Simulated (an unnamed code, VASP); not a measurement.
# GePt: VASP beside the unnamed code

The input INCAR:

```
SYSTEM = GePt
  PREC = Accurate
  ENCUT = 520
  EDIFF = 1E-8
  ISMEAR = -1
  SIGMA = 0.05
  LREAL = .FALSE.
  LASPH = .TRUE.
  NELM = 80
  ALGO = Normal
  ISIF = 2
  LWAVE = .FALSE.
  LCHARG = .FALSE.
  GGA = PE
  LEFG = .TRUE.
  NBANDS = 58
```

KPOINTS

```
regular mesh
0
G
  5 8 5
  0 0 0
```

The input POSCAR:

```
GePt
1.0
    5.7560126200      0.0000000000      0.0000000000
    0.0000000000      3.7300318100      0.0000000000
    0.0000000000      0.0000000000      6.1115638700
Ge Pt
4 4
Direct
    0.8139321600      0.7500000000      0.5880128600
    0.1860678400      0.2500000000      0.4119871400
    0.3139321600      0.7500000000      0.9119871400
    0.6860678400      0.2500000000      0.0880128600
    0.0018518400      0.7500000000      0.1927088600
    0.9981481600      0.2500000000      0.8072911400
    0.5018518400      0.7500000000      0.3072911400
    0.4981481600      0.2500000000      0.6927088600
```

Input for the unnamed code:

```yaml
crystal:
  lattice:
    - [5.75601262, 0.0, 0.0]
    - [0.0, 3.73003181, 0.0]
    - [0.0, 0.0, 6.11156387]
  atoms:
    - { symbol: Ge, position: [0.81393216, 0.75, 0.58801286] }
    - { symbol: Ge, position: [0.18606784, 0.25, 0.41198714] }
    - { symbol: Ge, position: [0.31393216, 0.75, 0.91198714] }
    - { symbol: Ge, position: [0.68606784, 0.25, 0.08801286] }
    - { symbol: Pt, position: [0.00185184, 0.75, 0.19270886] }
    - { symbol: Pt, position: [0.99814816, 0.25, 0.80729114] }
    - { symbol: Pt, position: [0.50185184, 0.75, 0.30729114] }
    - { symbol: Pt, position: [0.49814816, 0.25, 0.69270886] }
kpoints:
  mp_grid: { grid: [5, 8, 5] }
scf:
  occupations: { method: fermi_dirac, width: 0.05 }
hamiltonian:
  xc: pbe
  pseudopotentials: { kind: paw }
output:
  forces: true
  stress: true
  populations: true
  efg: { quadrupole_moments_barn: { Ge: -0.196 }, contact_densities: true }
```

Alike in both runs: task electric field gradients; functional PBE; k mesh 5 × 8 × 5; occupations fermi-dirac, width 0.05 eV; no spin polarisation.

```csv
,VASP,unnamed code
version,VASP 6.6.1,unnamed code
potentials or method,"VASP PAW PBE potentials, release 64 (Ge_d, Pt)","plane-wave PAW, scalar-relativistic"
plane-wave cutoff (eV),520,420
valence electrons in the cell,96,128
```

VASP gave:

* pressure (GPa): 4.8
* traceless stress, the component that is largest in VASP (GPa): -0.26
* rms of the force components (eV/Å): 0.057
* size of Vzz on the site where it differs most (V/Å²): 66.0

Question: What did the unnamed code give for the same quantities?

Answer: Pressure (GPa): 4.8; traceless stress, the component that is largest in VASP (GPa): -0.26; rms of the force components (eV/Å): 0.055; size of Vzz on the site where it differs most (V/Å²): 41.8.

Atom by atom the forces differ by 0.002 eV/Å (rms over components). VASP's potentials hold 96 valence electrons a cell and the unnamed code's 128, so a difference there can come from the potentials and not from the codes.

Spin-orbit coupling is off throughout.

How long it took:

|  | VASP | unnamed code |
| --- | --- | --- |
| wall time | not given | 67 s |
| run on | 1 core | 1 thread |
| processor | Intel Xeon (Emerald Rapids) | Intel Xeon at 2.5 GHz (Skylake/Cascade Lake) |
| launch command | `mpirun -np 1 vasp_std > vasp.out` | `dft run input.yaml --threads 1 --pin off --max-ram 3072MiB --backend cpu --events-out ev --progress --plain --runs-dir out` |

Each time is that of a single run on a shared host, so it is rough. A time includes anything else that the run computed. The unnamed code was a development build.
